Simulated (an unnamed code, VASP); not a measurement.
## Two plane-wave programs on Ta2Si2O

The input INCAR:

```
SYSTEM = Ta2Si2O
  ALGO = Normal
  EDIFF = 1E-6
  EDIFFG = -0.04
  ENCUT = 600
  GGA = PE
  IBRION = 2
  ISIF = 3
  ISMEAR = 0
  LASPH = .TRUE.
  LCHARG = .FALSE.
  LREAL = .FALSE.
  LWAVE = .FALSE.
  NELM = 60
  NSW = 90
  PREC = Accurate
  SIGMA = 0.1
```

KPOINTS

```
k-points
0
G
  4 4 4
  0 0 0
```

POSCAR

```
Ta2Si2O
1.0
    4.0512877500      0.0000000000      0.0000000000
    0.0000000000      4.0512877500      0.0000000000
    0.0000000000      0.0000000000      4.9811027100
Ta Si O
2 2 1
Direct
    0.0000000000      0.0000000000      0.4170985300
    0.5000000000      0.5000000000      0.8901591100
    0.5000000000      0.0000000000      0.7300651900
    0.0000000000      0.5000000000      0.7300651900
    0.5000000000      0.5000000000      0.3783945400
```

Input for the unnamed code:

```yaml
crystal:
  lattice:
    - [4.05128775, 0.0, 0.0]
    - [0.0, 4.05128775, 0.0]
    - [0.0, 0.0, 4.98110271]
  atoms:
    - { symbol: Ta, position: [0.0, 0.0, 0.41709853] }
    - { symbol: Ta, position: [0.5, 0.5, 0.89015911] }
    - { symbol: Si, position: [0.5, 0.0, 0.73006519] }
    - { symbol: Si, position: [0.0, 0.5, 0.73006519] }
    - { symbol: O, position: [0.5, 0.5, 0.37839454] }
basis:
  ecutwfc: 420
kpoints:
  mp_grid: { grid: [4, 4, 4] }
hamiltonian:
  xc: pbe
scf:
  occupations: { method: gaussian, width: 0.1 }
  lower_state_search: "off"
output:
  forces: true
  stress: true
  eigenvalues: true
relax:
  adjacent_minimum: "off"
  f_tol: 0.04
  max_steps: 70
  cell: { stress_tol: 0.4 }
```

Alike in both runs: task relaxation of cell and atoms; functional PBE; k mesh 4 × 4 × 4; occupations gaussian, width 0.1 eV; no spin polarisation.

|  | VASP | unnamed code |
| --- | --- | --- |
| version | VASP 6.6.1 | unnamed code |
| potentials or method | VASP PAW PBE potentials, release 64 (Ta_pv, Si, O), cutoff 600 eV | scalar-relativistic, plane waves, PAW |
| valence electrons in the cell | 36 | 40 |

```tsv
	VASP	unnamed code	unnamed code less VASP
gap on the k mesh at the Fermi level, each at its own relaxed structure (eV)	none	none	-
relaxed volume (Å³/atom)	19.75	14.41	-5.340
relaxed length of the cell vector where the two differ most in proportion (Å)	3.827	6.468	+2.6408
```

A gap of «none» marks a metal or a gap that the smearing closes. One of these differences is far larger than is usual between the two programs; its cause wasn't traced. VASP's potentials hold 36 valence electrons a cell and the unnamed code's 40, so a difference there can come from the potentials and not from the codes.

The k mesh is coarse, so the values compare programs but aren't converged. Spin-orbit coupling is off throughout. Noted on VASP's run: the volume moved by over 15 %.

Run times:

- unnamed code: 40 s of wall time on 1 thread of an Intel Xeon 6975P-C (Granite Rapids), started by `dft run input.yaml --threads 1 --pin off --max-ram 2560MiB --backend cpu --events-out ev --progress --plain --runs-dir out`.

Each time is that of a single run on a shared host, so it is rough. The unnamed code's time covers its whole relaxation, of 21 steps. The unnamed code was a development build. These times show the scale of the cost.
